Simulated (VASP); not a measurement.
Runs of VASP 6.6.1 on HfB. The structure is that of space group Fm-3m (No. 225), or close to it. The cells are those of the table. 

```csv
level,spin,cell,cutoff (eV),gap on the mesh (eV),pressure (GPa)
r2SCAN+D3(BJ),off,"a = 3.404 Å, angles 60.0°, 2 atoms",550,none,(a)
r2SCAN,off,"a = 3.411 Å, angles 60.0°, 2 atoms",550,none,(b)
r2SCAN+D3(BJ),off,"a = 3.448 Å, angles 60.0°, 2 atoms",550,none,-7.3
PBE,"non-collinear, zero start, SOC","a = 3.267 Å, angles 60.0°, 2 atoms",500,-,30.3
r2SCAN,off,"a = 3.413 Å, angles 60.0°, 2 atoms",550,none,-0.3
```

Alike in all rows: task single point; potentials or basis VASP PAW PBE potentials, release 64 (Hf_pv, B); k mesh 8 × 8 × 8; smearing gaussian 0.05 eV.

Problem. Estimate the missing entries.

Solution. (a) -0.8; (b) -0.1.

Caveats: the PAW data sets were made with another functional, which shifts forces and pressure a little (at least some runs); spin-orbit coupling is left out, which moves the levels of the heavy elements (at least some runs); an odd number of electrons without spin polarisation forces a metal (at least some runs); a magnetic or distorted state may lie lower (at least some runs); three body term missing (at least some runs); the cell stands under tension (at least some runs); the cell stands under pressure (at least some runs).

A k mesh can miss the band edges, and rows without SOC leave out spin-orbit coupling on Hf.

A gap of «none» marks levels without a gap at the run's occupations.

Wall times with 2 atoms in the input: PBE single point with spin-orbit coupling, 39 s on one MPI rank of Intel Xeon 8481C; r2SCAN single point (2 runs), 34 to 56 s each on one MPI rank of Intel Xeon 8481C; r2SCAN+D3(BJ) single point (2 runs), 54 to 84 s each on one MPI rank of Intel Xeon (Emerald Rapids). Launch command of the longest: `mpirun -np 1 vasp_std > vasp.out`. Each time covers all that its run computed. The hosts were shared, so the times are rough.
